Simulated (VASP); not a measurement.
# Mn (P6/mmm) in VASP: notebook

Runs on Mn. Level: LDA. Tasks: single point.

Everything below comes from runs of VASP 6.6.1. Logs are shortened: lines on timing, memory, paths and dates and some standing lists are left out, and cuts for length are marked.

## 1. The cell of the first run

It takes space group P6/mmm (No. 191, hexagonal). Conventional cell: a = 3.962 Å, b = 3.962 Å, c = 2.498 Å, α = 90.00°, β = 90.00°, γ = 120.00°. Within 3.3 Å of Mn (site symmetry 6/mmm) lie 14 Mn at 2.50 to 2.61 Å. Within 3.0 Å of Mn (site symmetry -6m2) lie 11 Mn at 2.29 to 2.61 Å.

This isn't the form of Mn at room conditions, which is a 58-atom cubic cell.

## 2. Single point, LDA, collinear spin, ferromagnetic start (11.32 Å³/atom)

File INCAR:

```
  ALGO = Normal
  EDIFF = 1E-6
  ENCUT = 520
  ISIF = 2
  ISMEAR = -1
  ISPIN = 2
  LASPH = T
  LCHARG = T
  LELF = T
  LMAXMIX = 4
  LORBIT = 11
  LREAL = F
  LVHAR = T
  LWAVE = F
  MAGMOM = 3 3 3
  NBANDS = 30
  NELM = 150
  PREC = Accurate
  SIGMA = 0.05
```

File KPOINTS:

```
k-points
0
Gamma
  13 13 17
```

File POSCAR:

```
Mn
1.0
    3.9615795133      0.0000000000      0.0000000000
   -1.9807897566      3.4308284977      0.0000000000
    0.0000000000      0.0000000000      2.4978257769
Mn
3
Direct
    0.0000000000      0.0000000000      0.0000000000
    0.3333333333      0.6666666667      0.5000000000
    0.6666666667      0.3333333333      0.5000000000
```

Potentials or basis: VASP PAW LDA potentials, release 64 (Mn_pv).

Run with:

```bash
$ cat potpaw_LDA.64/Mn_pv/POTCAR > POTCAR
$ mpirun -np 1 vasp_std > vasp.out
```

OUTCAR:

```text
EDIFF = 1E-6
   ENCUT = 520
   ISIF = 2
   ISMEAR = -1
   ISPIN = 2
   LASPH = T
   LORBIT = 11
   LREAL = F
   NELM = 150
   PREC = Accurate

 ion  position               nearest neighbor table
   1  0.000  0.000  0.000-   2 2.61   3 2.61   2 2.61   3 2.61   3 2.61   3 2.61   2 2.61   2 2.61
                             3 2.61   3 2.61   2 2.61   2 2.61
   2  0.333  0.667  0.500-   3 2.29   3 2.29   3 2.29   1 2.61   1 2.61   1 2.61   1 2.61   1 2.61
                             1 2.61
   3  0.667  0.333  0.500-   2 2.29   2 2.29   2 2.29   1 2.61   1 2.61   1 2.61   1 2.61   1 2.61
                             1 2.61

  LATTYP: Found a hexagonal cell.
 ALAT       =     3.9615795133
 C/A-ratio  =     0.6305125944

  Lattice vectors:

 A1 = (   3.9615795133,   0.0000000000,   0.0000000000)
 A2 = (  -1.9807897566,   3.4308284977,   0.0000000000)
 A3 = (   0.0000000000,   0.0000000000,   2.4978257769)

Analysis of symmetry for initial positions (statically):
=====================================================================
 Subroutine PRICEL returns:
 Original cell was already a primitive cell.

 Routine SETGRP: Setting up the symmetry group for a
 hexagonal supercell.

 Subroutine GETGRP returns: Found 24 space group operations
 (whereof 24 operations were pure point group operations)
 out of a pool of 24 trial point group operations.

The static configuration has the point symmetry D_6h.

Analysis of symmetry for dynamics (positions and initial velocities):
=====================================================================
 Subroutine PRICEL returns:
 Original cell was already a primitive cell.

 Routine SETGRP: Setting up the symmetry group for a
 hexagonal supercell.

 Subroutine GETGRP returns: Found 24 space group operations
 (whereof 24 operations were pure point group operations)
 out of a pool of 24 trial point group operations.

The dynamic configuration has the point symmetry D_6h.

Analysis of structural, dynamic, and magnetic symmetry:
=====================================================================
 Subroutine PRICEL returns:
 Original cell was already a primitive cell.

 Routine SETGRP: Setting up the symmetry group for a
 hexagonal supercell.

 Subroutine GETGRP returns: Found 24 space group operations
 (whereof 24 operations were pure point group operations)
 out of a pool of 24 trial point group operations.

The overall configuration has the point symmetry D_6h.

 Subroutine INISYM returns: Found 24 space group operations
 (whereof 24 operations are pure point group operations),
 and found     1 'primitive' translations

----------------------------------------------------------------------------------------

                                     Primitive cell

  volume of cell :      33.9492

  direct lattice vectors                    reciprocal lattice vectors
     3.961579513  0.000000000  0.000000000     0.252424569  0.145737393  0.000000000
    -1.980789757  3.430828498  0.000000000     0.000000000  0.291474785  0.000000000
     0.000000000  0.000000000  2.497825777     0.000000000  0.000000000  0.400348179

  length of vectors
     3.961579513  3.961579513  2.497825777     0.291474785  0.291474785  0.400348179

  position of ions in fractional coordinates (direct lattice)
     0.000000000  0.000000000  0.000000000
     0.333333333  0.666666667  0.500000000
     0.666666667  0.333333333  0.500000000

  ion indices of the primitive-cell ions
   primitive index   ion index
                 1           1
                 2           2
                 3           3

----------------------------------------------------------------------------------------

 KPOINTS: k-points

Automatic generation of k-mesh.
 Grid dimensions read from file:
 generate k-points for:   13   13   17

 Generating k-lattice:

  Cartesian coordinates                     Fractional coordinates (reciprocal lattice)
     0.019417275  0.011210569  0.000000000     0.076923077  0.000000000  0.000000000
     0.000000000  0.022421137  0.000000000     0.000000000  0.076923077  0.000000000
     0.000000000  0.000000000  0.023549893     0.000000000  0.000000000  0.058823529

  Length of vectors
     0.022421137  0.022421137  0.023549893

  Shift w.r.t. Gamma in fractional coordinates (k-lattice)
     0.000000000  0.000000000  0.000000000

 Subroutine IBZKPT returns following result:
 ===========================================

 Found    189 irreducible k-points:

 Following reciprocal coordinates:
            Coordinates               Weight
  0.000000  0.000000  0.000000      1.000000
  0.076923  0.000000  0.000000      6.000000
  0.153846  0.000000  0.000000      6.000000
  0.230769  0.000000  0.000000      6.000000
  0.307692  0.000000  0.000000      6.000000
  0.384615  0.000000  0.000000      6.000000
[... 16 lines left out ...]
  0.076923  0.000000  0.058824     12.000000
  0.153846  0.000000  0.058824     12.000000
 [... further k-points ...]
   k-points           NKPTS =    189   k-points in BZ     NKDIM =    189   number of bands    NBANDS=     30
   number of dos      NEDOS =    301   number of ions     NIONS =      3
   total plane-waves  NPLWV =  18000
   dimension x,y,z NGX =    30 NGY =   30 NGZ =   20
   dimension x,y,z NGXF=    60 NGYF=   60 NGZF=   40
   ions per type =               3
   NGX,Y,Z   is equivalent  to a cutoff of  12.59, 12.59, 13.31 a.u.
   NGXF,Y,Z  is equivalent  to a cutoff of  25.18, 25.18, 26.62 a.u.
 SYSTEM =  unknown system
   PREC   = accura    normal or accurate (medium, high low for compatibility)
   ISTART =      0    job   : 0-new  1-cont  2-samecut
   ICHARG =      2    charge: 1-file 2-atom 10-const
   ISPIN  =      2    spin polarized calculation?
   LNONCOLLINEAR =      F non collinear calculations
   LSORBIT =      F    spin-orbit coupling
   LASPH  =      T    aspherical Exc in radial PAW
   ENCUT  =  520.0 eV  38.22 Ry    6.18 a.u.   7.37  7.37  4.64*2*pi/ulx,y,z
   NELM   =    150;   NELMIN=  2; NELMDL= -5     # of ELM steps
   EDIFF  = 0.1E-05   stopping-criterion for ELM
   LREAL  =      F    real-space projection
   EDIFFG = 0.1E-04   stopping-criterion for IOM
   NSW    =      0    number of steps for IOM
   IBRION =     -1    ionic relax: 0-MD 1-quasi-New 2-CG
   NFREE  =      0    steps in history (QN), initial steepest desc. (CG)
   ISIF   =      2    stress and relaxation
   ISYM   =      2    0-nonsym 1-usesym 2-fastsym
   POTIM  = 0.5000    time-step for ionic-motion
   TEBEG  =    0.0;   TEEND  =   0.0 temperature during run
   PSTRESS=    0.0 pullay stress
   NELECT =      39.0000    total number of electrons
   NUPDOWN=      -1.0000    fix difference up-down
   EMIN   =  10.00;   EMAX   =-10.00  energy-range for DOS
   EFERMI =   0.00;   METHOD = LEGACY
   ISMEAR =    -1;   SIGMA  =   0.05  broadening in eV -4-tet -1-fermi 0-gaus
   EFERMI_NEDOS =   21; number of points for ismear=-14 and -15
   IALGO  =     38    algorithm
   IMIX   =      4    mixing-type and parameters
     AMIX     =   0.40;   BMIX     =  1.00
     AMIX_MAG =   1.60;   BMIX_MAG =  1.00
  volume/ion in A,a.u.               =      11.32        76.37
  Fermi-wavevector in a.u.,A,eV,Ry     =   1.714562  3.240052 39.997357  2.939723
  Thomas-Fermi vector in A             =   2.792097
   LORBIT       =     11    0 simple, 1 ext, 2 COOP (PROOUT), +10 PAW based schemes
   GGA     = CA    functional components
   LHFCALC =     F    Hartree Fock is set to
   AEXX    =    0.0000 exact exchange contribution
   IVDW    =     0    specifies the selected vdW correction
   LEPSILON=     F    determine dielectric tensor
   LRPA    =     F    only Hartree local field effects (RPA)
 spin polarized calculation
  energy-cutoff  :      520.00
  volume of cell :       33.95
 maximum number of plane-waves:       945
 NGX is ok and might be reduce to    30

 number of electron      38.9999959 magnetization       0.0105738

 number of electron      38.9999959 magnetization      -0.0001034

 Free energy of the ion-electron system (eV)
  ---------------------------------------------------
  ext. energy  EPLUGINS =         0.00000000
  ---------------------------------------------------
  free energy    TOTEN  =       -29.98163504 eV

  energy without entropy =      -29.95147005  energy(sigma->0) =      -29.96655255

 E-fermi :   9.4814     XC(G=0): -14.0418

 val. band max:        9.4809509649   @ k =   0.0000   0.0000   0.0588
 cond. band min:       9.4818668957   @ k =   0.2308   0.2308   0.3529
 fundamental gap:      0.0009159308
 Fermi energy:         9.4813541291

 spin component 1

 k-point     1 :       0.0000    0.0000    0.0000
  band No.  band energies     occupation
      1     -38.2657      1.00000
      2     -38.2657      1.00000
      3     -37.9612      1.00000
      4     -37.9612      1.00000
      5     -37.8804      1.00000
      6     -37.7149      1.00000
[... 781 lines left out ...]
     29      20.5411      0.00000
     30      21.6635      0.00000

 [... further k-points ...]

 spin component 2

 k-point     1 :       0.0000    0.0000    0.0000
  band No.  band energies     occupation
      1     -38.2656      1.00000
      2     -38.2656      1.00000
      3     -37.9614      1.00000
      4     -37.9614      1.00000
      5     -37.8803      1.00000
      6     -37.7148      1.00000
[... 781 lines left out ...]
     29      20.5411      0.00000
     30      21.6635      0.00000

 [... further k-points ...]

------------------------ aborting loop because EDIFF is reached ----------------------------------------

  FORCE on cell =-STRESS in cart. coord.  units (eV):
  Direction    XX          YY          ZZ          XY          YZ          ZX
  --------------------------------------------------------------------------------------
  -------------------------------------------------------------------------------------
  Total       -6.1585419     -6.1585419     -5.6984369     -0.0000000     -0.0000000      0.0000000
  in kB     -290.6423877   -290.6423877   -268.9284796     -0.0000000     -0.0000000      0.0000000
  external PRESSURE =    -283.4044183 kB  Pullay stress =       0.0000000 kB

 VOLUME and BASIS-vectors are now :
 -----------------------------------------------------------------------------
  energy-cutoff  :      520.00
  volume of cell :       33.95
      direct lattice vectors                 reciprocal lattice vectors
     3.961579513  0.000000000  0.000000000     0.252424569  0.145737393  0.000000000
    -1.980789757  3.430828498  0.000000000     0.000000000  0.291474785  0.000000000
     0.000000000  0.000000000  2.497825777     0.000000000  0.000000000  0.400348179

 POSITION                                       TOTAL-FORCE (eV/Angst)
 -----------------------------------------------------------------------------------
      0.00000      0.00000      0.00000        -0.000000      0.000000      0.000000
     -0.00000      2.28722      1.24891         0.000000     -0.000000      0.000000
      1.98079      1.14361      1.24891        -0.000000      0.000000      0.000000
 -----------------------------------------------------------------------------------
    total drift:                               -0.000000      0.000000      0.000000

  FREE ENERGIE OF THE ION-ELECTRON SYSTEM (eV)
  ---------------------------------------------------
  free  energy   TOTEN  =       -29.9816350406 eV

  energy  without entropy=      -29.9514700504  energy(sigma->0) =      -29.96655255

 total charge

# of ion       s       p       d       tot
------------------------------------------
    1        0.385   6.349   5.117  11.851
    2        0.416   6.370   5.176  11.962
    3        0.416   6.370   5.176  11.962
--------------------------------------------------
tot          1.216  19.089  15.469  35.774

 magnetization (x)

# of ion       s       p       d       tot
------------------------------------------
    1       -0.000  -0.000  -0.000  -0.000
    2        0.000   0.000   0.000   0.000
    3        0.000   0.000   0.000   0.000
--------------------------------------------------
tot          0.000   0.000  -0.000  -0.000
```

Wall time 4.9 min (1 thread of Intel Xeon Platinum 8488C (Sapphire Rapids), shared host); peak memory 0.33 GiB.

What came out:

```yaml
Free_energy: -29.9816 eV
Pressure: -28.3 GPa
Net_moment: 0.00 μB per cell
Valence_electrons_inside_the_program's_atomic_spheres: Mn 11.85, 11.96 (each value once)
```

Stress tensor (GPa, compression positive):
```
-29.06   0.00   0.00
  0.00 -29.06   0.00
  0.00   0.00 -26.89
```

Levels at points of the mesh, in eV from the Fermi level:
Spin up:
```csv
k point,band 18,band 19,band 20,band 21,band 22,band 23
"(0.00, 0.00, 0.00)",-0.48,-0.48,-0.11,-0.11,0.00,0.00
```
Spin down:
| k point | band 18 | band 19 | band 20 | band 21 | band 22 | band 23 |
| --- | --- | --- | --- | --- | --- | --- |
| (0.00, 0.00, 0.00) | -0.48 | -0.48 | -0.11 | -0.11 | 0.00 | 0.00 |

Caveat: the cell stands under tension; the moments typed at the start vanished in this run.

## 3. Single point, LDA, collinear spin, ferromagnetic start (8.89 Å³/atom)

This run uses another cell than the first one, of 8.89 Å³/atom.

File INCAR:

```
SYSTEM = Mn
PREC     = Accurate       ! precision mode
ENCUT    = 520            ! plane-wave cutoff, eV
EDIFF    = 1E-7           ! SCF threshold, eV
ISMEAR   = -1             ! smearing method
SIGMA    = 0.05           ! smearing width, eV
LREAL    = .FALSE.        ! projectors in reciprocal space
LASPH    = .TRUE.         ! aspherical terms in the spheres
NELM     = 150            ! most SCF steps
ALGO     = Normal         ! electronic algorithm
ISIF     = 2              ! what is computed and relaxed
LWAVE    = .FALSE.        ! write WAVECAR
LCHARG   = .FALSE.        ! write CHGCAR
ISPIN    = 2              ! spin polarisation
MAGMOM   = 3 3 3          ! initial moments
LORBIT   = 11             ! projections on sites
LMAXMIX  = 4              ! l up to which the mixer works
NBANDS   = 30             ! bands
```

File KPOINTS:

```
regular mesh
0
G
  13 13 17
  0 0 0
```

File POSCAR:

```
Mn
1.0
    3.6555825338      0.0000000000      0.0000000000
   -1.8277912669      3.1658273399      0.0000000000
    0.0000000000      0.0000000000      2.3048908274
Mn
3
Direct
    0.0000000000      0.0000000000      0.0000000000
    0.3333333333      0.6666666667      0.5000000000
    0.6666666667      0.3333333333      0.5000000000
```

Potentials or basis: VASP PAW LDA potentials, release 64 (Mn_pv).

Run with:

```bash
$ cat potpaw_LDA.64/Mn_pv/POTCAR > POTCAR
$ mpirun -np 1 vasp_std > vasp.out
```

It took 2.4 min on 1 thread of Intel Xeon 6975P-C (Granite Rapids), shared host; peak memory 0.29 GiB.

Results (log left out):

- Free energy: -29.7524 eV
- Pressure: 56.2 GPa
- Net moment: 0.00 μB per cell
- Valence electrons inside the program's atomic spheres: Mn 12.39, 12.52 (each value once)

Stress tensor (GPa, compression positive):
```
57.80  0.00  0.00
 0.00 57.80  0.00
 0.00  0.00 52.94
```

Levels at points of the mesh, in eV from the Fermi level:
Spin up:
```tsv
k point	band 16	band 17	band 18	band 19	band 20	band 21	band 22	band 23
(0.00, 0.00, 0.00)	-2.09	-1.42	-0.75	-0.75	-0.23	-0.23	-0.07	-0.07
```
Spin down:
| k point | band 15 | band 16 | band 17 | band 18 | band 19 | band 20 | band 21 | band 22 | band 23 | band 24 |
| --- | --- | --- | --- | --- | --- | --- | --- | --- | --- | --- |
| (0.00, 0.00, 0.00) | -2.65 | -2.09 | -1.42 | -0.75 | -0.75 | -0.23 | -0.23 | -0.07 | -0.07 | 2.56 |

Caveat: the cell stands under pressure; the moments typed at the start vanished in this run.

(Continued in part 2 of 2.)
